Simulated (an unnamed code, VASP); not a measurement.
One calculation of TeW, two programs

INCAR

```
SYSTEM = TeW
ALGO = Normal ; EDIFF = 1E-6
EDIFFG = -0.08 ; ENCUT = 600
GGA = PE ; IBRION = 2
ISIF = 3 ; ISMEAR = 0
LASPH = .TRUE. ; LCHARG = .FALSE.
LREAL = .FALSE. ; LWAVE = .FALSE.
NELM = 100 ; NSW = 36
PREC = Accurate ; SIGMA = 0.2
```

File KPOINTS:

```
k-points
0
G
  6 6 5
  0 0 0
```

Contents of POSCAR:

```
TeW
1.0
    3.9304667800      0.0000000000      0.0000000000
   -1.9652333900      3.4038840800      0.0000000000
    0.0000000000      0.0000000000      4.3192815800
Te W
1 1
Direct
    0.0000000000      0.0000000000      0.5000000000
    0.0000000000      0.0000000000      0.0000000000
```

Input for the unnamed code:

```yaml
crystal:
  lattice:
    - [3.93046678, 0.0, 0.0]
    - [-1.96523339, 3.40388408, 0.0]
    - [0.0, 0.0, 4.31928158]
  atoms:
    - { symbol: Te, position: [0.0, 0.0, 0.5] }
    - { symbol: W, position: [0.0, 0.0, 0.0] }
basis:
  ecutwfc: 420
kpoints:
  mp_grid: { grid: [6, 6, 5] }
hamiltonian:
  xc: pbe
scf:
  occupations: { method: gaussian, width: 0.2 }
  lower_state_search: "off"
output:
  forces: true
  stress: true
  eigenvalues: true
relax:
  adjacent_minimum: "off"
  f_tol: 0.08
  max_steps: 16
  cell: { stress_tol: 0.8 }
```

Alike in both runs: task relaxation of cell and atoms; functional PBE; k mesh 6 × 6 × 5; occupations gaussian, width 0.2 eV; no spin polarisation.

|  | VASP | unnamed code |
| --- | --- | --- |
| version | VASP 6.6.1 | unnamed code |
| potentials or method | VASP PAW PBE potentials, release 64 (Te, W_sv), cutoff 600 eV | scalar-relativistic, plane waves, PAW |
| valence electrons in the cell | 20 | 30 |

|  | VASP | unnamed code | unnamed code less VASP |
| --- | --- | --- | --- |
| gap on the k mesh at the Fermi level, each at its own relaxed structure (eV) | none | none | - |
| relaxed volume (Å³/atom) | 21.53 | 21.52 | -0.014 |
| relaxed cell length with the largest relative difference (Å) | 5.733 | 5.728 | -0.0047 |

A gap of «none» marks a metal or a gap that the smearing closes. VASP's potentials hold 20 valence electrons a cell and the unnamed code's 30, so a difference there can come from the potentials and not from the codes.

Neither program's run includes spin-orbit coupling. Noted on VASP's run: the volume moved by over 15 %.

Time and hardware:

- unnamed code: 12 s of wall time on 1 thread of an Intel Xeon 6975P-C (Granite Rapids), started by `dft run input.yaml --threads 1 --pin off --max-ram 2560MiB --backend cpu --events-out ev --progress --plain --runs-dir out`.

Each time is that of a single run on a shared host, so it is rough. The unnamed code's time covers its whole relaxation, of 15 steps. The unnamed code was a development build.
